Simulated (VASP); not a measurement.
# WS2 in VASP: single point with LDA

Aim: the single point of WS2 with LDA.

Everything below comes from runs of VASP 6.6.1. Logs are shortened: lines on timing, memory, paths and dates and some standing lists are left out, and cuts for length are marked.

### Step 1. The cell of the first run

The cell holds a slab with vacuum, 3 atoms: a = 3.126 Å, b = 3.126 Å, c = 24.894 Å, α = 90.00°, β = 90.00°, γ = 120.00°.

### Step 2. Single point, LDA

The input, INCAR:

```
PREC = Accurate
ENCUT = 400
EDIFF = 1E-6
ISMEAR = 0
SIGMA = 0.04
LREAL = F
LASPH = T
NELM = 120
ALGO = Normal
ISIF = 2
LWAVE = F
LCHARG = F
LDIPOL = T
IDIPOL = 3
DIPOL = 0.5 0.5 0.653
GGA = CA
NBANDS = 20
GGA_COMPAT = F
NELMDL = -8
```

The input, KPOINTS:

```
regular mesh
0
Gamma
  12 12 1
```

The input, POSCAR:

```
WS2
1.0
    3.1258061386      0.0000000000      0.0000000000
   -1.5629030693      2.7070275233      0.0000000000
    0.0000000000      0.0000000000     24.8940815887
S W
2 1
Direct
    0.3333333333      0.6666666667      0.5897064251
    0.3333333333      0.6666666667      0.7165071433
    1.0000000000      0.0000000000      0.6539947712
```

Potentials or basis: VASP PAW LDA potentials, release 64 (S, W_sv).

Run with:

```bash
> cat potpaw_LDA.64/S/POTCAR potpaw_LDA.64/W_sv/POTCAR > POTCAR
> mpirun -np 1 vasp_std > vasp.out
```

OUTCAR:

```text
PREC = Accurate
   ENCUT = 400
   EDIFF = 1E-6
   ISMEAR = 0
   LREAL = F
   LASPH = T
   NELM = 120
   ISIF = 2
   GGA = CA
   NELMDL = -8

 ion  position               nearest neighbor table
   1  0.333  0.667  0.590-   3 2.41   3 2.41   3 2.41
   2  0.333  0.667  0.717-   3 2.38   3 2.38   3 2.38
   3  0.000  0.000  0.654-   2 2.38   2 2.38   2 2.38   1 2.41   1 2.41   1 2.41

  LATTYP: Found a hexagonal cell.
 ALAT       =     3.1258061386
 C/A-ratio  =     7.9640516670

  Lattice vectors:

 A1 = (   3.1258061386,   0.0000000000,   0.0000000000)
 A2 = (  -1.5629030693,   2.7070275233,   0.0000000000)
 A3 = (   0.0000000000,   0.0000000000,  24.8940815887)

Analysis of symmetry for initial positions (statically):
=====================================================================
 Subroutine PRICEL returns:
 Original cell was already a primitive cell.

 Routine SETGRP: Setting up the symmetry group for a
 hexagonal supercell.

 Subroutine GETGRP returns: Found  6 space group operations
 (whereof  6 operations were pure point group operations)
 out of a pool of 24 trial point group operations.

The static configuration has the point symmetry C_3v.

Analysis of symmetry for dynamics (positions and initial velocities):
=====================================================================
 Subroutine PRICEL returns:
 Original cell was already a primitive cell.

 Routine SETGRP: Setting up the symmetry group for a
 hexagonal supercell.

 Subroutine GETGRP returns: Found  6 space group operations
 (whereof  6 operations were pure point group operations)
 out of a pool of 24 trial point group operations.

The dynamic configuration has the point symmetry C_3v.

 Subroutine INISYM returns: Found  6 space group operations
 (whereof  6 operations are pure point group operations),
 and found     1 'primitive' translations

----------------------------------------------------------------------------------------

                                     Primitive cell

  volume of cell :     210.6448

  direct lattice vectors                    reciprocal lattice vectors
     3.125806139  0.000000000  0.000000000     0.319917473  0.184704439  0.000000000
    -1.562903069  2.707027523  0.000000000     0.000000000  0.369408878  0.000000000
     0.000000000  0.000000000 24.894081589     0.000000000  0.000000000  0.040170191

  length of vectors
     3.125806139  3.125806139 24.894081589     0.369408878  0.369408878  0.040170191

  position of ions in fractional coordinates (direct lattice)
     0.333333333  0.666666667  0.589706425
     0.333333333  0.666666667  0.716507143
     0.000000000  0.000000000  0.653994771

  ion indices of the primitive-cell ions
   primitive index   ion index
                 1           1
                 2           2
                 3           3

----------------------------------------------------------------------------------------

 KPOINTS: regular mesh

Automatic generation of k-mesh.
 Grid dimensions read from file:
 generate k-points for:   12   12    1

 Generating k-lattice:

  Cartesian coordinates                     Fractional coordinates (reciprocal lattice)
     0.026659789  0.015392037  0.000000000     0.083333333 -0.000000000  0.000000000
     0.000000000  0.030784073  0.000000000     0.000000000  0.083333333  0.000000000
     0.000000000  0.000000000  0.040170191     0.000000000  0.000000000  1.000000000

  Length of vectors
     0.030784073  0.030784073  0.040170191

  Shift w.r.t. Gamma in fractional coordinates (k-lattice)
     0.000000000  0.000000000  0.000000000

 Subroutine IBZKPT returns following result:
 ===========================================

 Found     19 irreducible k-points:

 Following reciprocal coordinates:
            Coordinates               Weight
  0.000000  0.000000  0.000000      1.000000
  0.083333  0.000000  0.000000      6.000000
  0.166667 -0.000000  0.000000      6.000000
  0.250000  0.000000  0.000000      6.000000
  0.333333 -0.000000  0.000000      6.000000
  0.416667 -0.000000  0.000000      6.000000
[... 11 lines left out ...]
  0.333333  0.250000  0.000000     12.000000
  0.333333  0.333333  0.000000      2.000000
   k-points           NKPTS =     19   k-points in BZ     NKDIM =     19   number of bands    NBANDS=     20
   number of dos      NEDOS =    301   number of ions     NIONS =      3
   total plane-waves  NPLWV =  64800
   dimension x,y,z NGX =    20 NGY =   20 NGZ =  162
   dimension x,y,z NGXF=    40 NGYF=   40 NGZF=  324
   ions per type =               2   1
   NGX,Y,Z   is equivalent  to a cutoff of  10.64, 10.64, 10.82 a.u.
   NGXF,Y,Z  is equivalent  to a cutoff of  21.27, 21.27, 21.64 a.u.
 SYSTEM =  unknown system
   PREC   = accura    normal or accurate (medium, high low for compatibility)
   ISTART =      0    job   : 0-new  1-cont  2-samecut
   ICHARG =      2    charge: 1-file 2-atom 10-const
   ISPIN  =      1    spin polarized calculation?
   LNONCOLLINEAR =      F non collinear calculations
   LSORBIT =      F    spin-orbit coupling
   LASPH  =      T    aspherical Exc in radial PAW
   ENCUT  =  400.0 eV  29.40 Ry    5.42 a.u.   5.10  5.10 40.60*2*pi/ulx,y,z
   NELM   =    120;   NELMIN=  2; NELMDL= -8     # of ELM steps
   EDIFF  = 0.1E-05   stopping-criterion for ELM
   LREAL  =      F    real-space projection
   EDIFFG = 0.1E-04   stopping-criterion for IOM
   NSW    =      0    number of steps for IOM
   IBRION =     -1    ionic relax: 0-MD 1-quasi-New 2-CG
   NFREE  =      0    steps in history (QN), initial steepest desc. (CG)
   ISIF   =      2    stress and relaxation
   ISYM   =      2    0-nonsym 1-usesym 2-fastsym
   POTIM  = 0.5000    time-step for ionic-motion
   TEBEG  =    0.0;   TEEND  =   0.0 temperature during run
   PSTRESS=    0.0 pullay stress
   NELECT =      26.0000    total number of electrons
   NUPDOWN=      -1.0000    fix difference up-down
   EMIN   =  10.00;   EMAX   =-10.00  energy-range for DOS
   EFERMI =   0.00;   METHOD = LEGACY
   ISMEAR =     0;   SIGMA  =   0.04  broadening in eV -4-tet -1-fermi 0-gaus
   EFERMI_NEDOS =   21; number of points for ismear=-14 and -15
   IALGO  =     38    algorithm
   IMIX   =      4    mixing-type and parameters
     AMIX     =   0.40;   BMIX     =  1.00
     AMIX_MAG =   1.60;   BMIX_MAG =  1.00
  volume/ion in A,a.u.               =      70.21       473.83
  Fermi-wavevector in a.u.,A,eV,Ry     =   0.815109  1.540333  9.039747  0.664403
  Thomas-Fermi vector in A             =   1.925137
   LORBIT       =      0    0 simple, 1 ext, 2 COOP (PROOUT), +10 PAW based schemes
   GGA     = CA    functional components
   LHFCALC =     F    Hartree Fock is set to
   AEXX    =    0.0000 exact exchange contribution
   IVDW    =     0    specifies the selected vdW correction
   LEPSILON=     F    determine dielectric tensor
   LRPA    =     F    only Hartree local field effects (RPA)
 non-spin polarized calculation
 Gauss-broadening in eV      SIGMA  =   0.04
  energy-cutoff  :      400.00
  volume of cell :      210.64
 maximum number of plane-waves:      3865
   NGX = 11   NGY = 11   NGZ = 81

 dipolmoment           0.000000      0.000000     -0.001293 electrons x Angstroem

 number of electron      26.0000012 magnetization

 dipolmoment           0.000000      0.000000      0.001228 electrons x Angstroem

 Free energy of the ion-electron system (eV)
  ---------------------------------------------------
  ext. energy  EPLUGINS =         0.00000000
  ---------------------------------------------------
  free energy    TOTEN  =       -26.13850781 eV

  energy without entropy =      -26.13850781  energy(sigma->0) =      -26.13850781

 E-fermi :  -2.3162     XC(G=0):  -3.2310

 val. band max:       -2.7285256950   @ k =   0.3333   0.3333   0.0000
 cond. band min:      -0.7811118096   @ k =   0.1667   0.1667   0.0000
 fundamental gap:      1.9474138854
 Fermi energy:        -2.3161852980

 k-point     1 :       0.0000    0.0000    0.0000
  band No.  band energies     occupation
      1     -76.2025      2.00000
      2     -40.7572      2.00000
      3     -40.5298      2.00000
      4     -40.5298      2.00000
      5     -17.5732      2.00000
      6     -15.9058      2.00000
[... 12 lines left out ...]
     19       2.7960      0.00000
     20       3.1018      0.00000

 k-point     2 :       0.0833    0.0000    0.0000
  band No.  band energies     occupation
      1     -76.2010      2.00000
      2     -40.7521      2.00000
      3     -40.5581      2.00000
      4     -40.5364      2.00000
      5     -17.4495      2.00000
      6     -15.8592      2.00000
[... 12 lines left out ...]
     19       2.9397      0.00000
     20       3.4010      0.00000

 k-point     3 :       0.1667   -0.0000    0.0000
  band No.  band energies     occupation
      1     -76.1969      2.00000
      2     -40.7381      2.00000
      3     -40.6347      2.00000
      4     -40.5541      2.00000
      5     -17.0967      2.00000
      6     -15.7265      2.00000
[... 12 lines left out ...]
     19       3.3519      0.00000
     20       3.8911      0.00000

 k-point     4 :       0.2500    0.0000    0.0000
  band No.  band energies     occupation
      1     -76.1912      2.00000
      2     -40.7378      2.00000
      3     -40.7188      2.00000
      4     -40.5783      2.00000
      5     -16.5705      2.00000
      6     -15.5305      2.00000
[... 314 lines left out ...]
 k-point    18 :       0.3333    0.2500    0.0000
  band No.  band energies     occupation
      1     -76.1779      2.00000
      2     -40.8682      2.00000
      3     -40.7459      2.00000
      4     -40.6734      2.00000
      5     -15.0197      2.00000
      6     -14.8922      2.00000
[... 12 lines left out ...]
     19       5.1437      0.00000
     20       6.3958      0.00000

 k-point    19 :       0.3333    0.3333    0.0000
  band No.  band energies     occupation
      1     -76.1772      2.00000
      2     -40.8350      2.00000
      3     -40.7962      2.00000
      4     -40.6708      2.00000
      5     -14.9365      2.00000
      6     -14.8204      2.00000
[... 12 lines left out ...]
     19       4.5310      0.00000
     20       6.5562      0.00000

------------------------ aborting loop because EDIFF is reached ----------------------------------------

 vacuum level on the upper side and lower side of the slab       (xc-potential included)         0.005        -0.021

  FORCE on cell =-STRESS in cart. coord.  units (eV):
  Direction    XX          YY          ZZ          XY          YZ          ZX
  --------------------------------------------------------------------------------------
  -------------------------------------------------------------------------------------
  Total       -0.2859762     -0.2859762     -1.0171342      0.0000000     -0.0000000      0.0000000
  in kB       -2.1751525     -2.1751525     -7.7363843      0.0000000     -0.0000000      0.0000000
  external PRESSURE =      -4.0288964 kB  Pullay stress =       0.0000000 kB

 VOLUME and BASIS-vectors are now :
 -----------------------------------------------------------------------------
  energy-cutoff  :      400.00
  volume of cell :      210.64
      direct lattice vectors                 reciprocal lattice vectors
     3.125806139  0.000000000  0.000000000     0.319917473  0.184704439  0.000000000
    -1.562903069  2.707027523  0.000000000     0.000000000  0.369408878  0.000000000
     0.000000000  0.000000000 24.894081589     0.000000000  0.000000000  0.040170191

 POSITION                                       TOTAL-FORCE (eV/Angst)
 -----------------------------------------------------------------------------------
     -0.00000      1.80469     14.68020         0.000000      0.000000      0.673042
     -0.00000      1.80469     17.83679        -0.000000      0.000000      0.055616
      0.00000      0.00000     16.28060         0.000000     -0.000000     -0.728658
 -----------------------------------------------------------------------------------
    total drift:                               -0.000001      0.000000      0.000265

  FREE ENERGIE OF THE ION-ELECTRON SYSTEM (eV)
  ---------------------------------------------------
  free  energy   TOTEN  =       -26.1385078142 eV

  energy  without entropy=      -26.1385078142  energy(sigma->0) =      -26.13850781

 vacuum level on the upper side and lower side of the slab         3.184         3.158
```

It took 60 s on 1 thread of Intel Xeon Platinum 8488C (Sapphire Rapids), shared host; peak memory 0.21 GiB.

Results:

| Quantity | Value |
| --- | --- |
| Free energy | -26.1385 eV |
| Largest force | 0.729 eV/Å |
| Band gap on the k mesh | 1.95 eV (least direct gap 2.04 eV) |

Forces on the atoms (eV/Å):
```
S    0.000  0.000  0.673
S    0.000  0.000  0.056
W    0.000  0.000 -0.729
```

Levels at points of the mesh, in eV from the valence-band top:
```csv
k point,band 10,band 11,band 12,band 13,band 14,band 15,band 16,band 17
"(0.00, 0.00, 0.00)",-2.27,-1.48,-1.48,-0.23,3.00,3.00,3.22,3.22
"(0.50, 0.00, 0.00)",-3.39,-2.22,-1.08,-0.94,3.08,3.43,4.06,4.85
```

Caveat: spin-orbit coupling is left out, which moves the levels of the heavy elements.
